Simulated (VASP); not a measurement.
Input of a VASP 6.6.1 run:

The input INCAR:

```
  PREC = Accurate
  ENCUT = 500
  EDIFF = 1E-6
  ISMEAR = 0
  SIGMA = 0.05
  LREAL = F
  LASPH = T
  NELM = 120
  ALGO = Normal
  ISIF = 2
  LWAVE = F
  LCHARG = F
  GGA = PE
  NBANDS = 11
  GGA_COMPAT = F
```

The input KPOINTS:

```
Automatic mesh
0
Gamma
  18 18 18
```

The input POSCAR:

```
Pt
1.0
    0.0000000000      1.9208704006      1.9208704006
    1.9208704006      0.0000000000      1.9208704006
    1.9208704006      1.9208704006      0.0000000000
Pt
1
Direct
    0.0000000000      0.0000000000      0.0000000000
```

Potentials or basis: VASP PAW PBE potentials, release 64 (Pt).

The run is started by

```console
$ cat potpaw_PBE.64/Pt/POTCAR > POTCAR
$ mpirun -np 1 vasp_std > vasp.out
```

Task: What does it give for the pressure?

Result: 31.3 GPa.

Task: Predict the band gap on the k mesh.

Result: Zero (bands 5 and 6 overlap by 2.49 eV).

Caveat: the cell stands under pressure; spin-orbit coupling is left out, which moves the levels of the heavy elements.

Time and hardware: the PBE single point behind this took 20 s of wall time on one MPI rank of Intel Xeon 8481C. The host was shared with other jobs, which can slow a run.
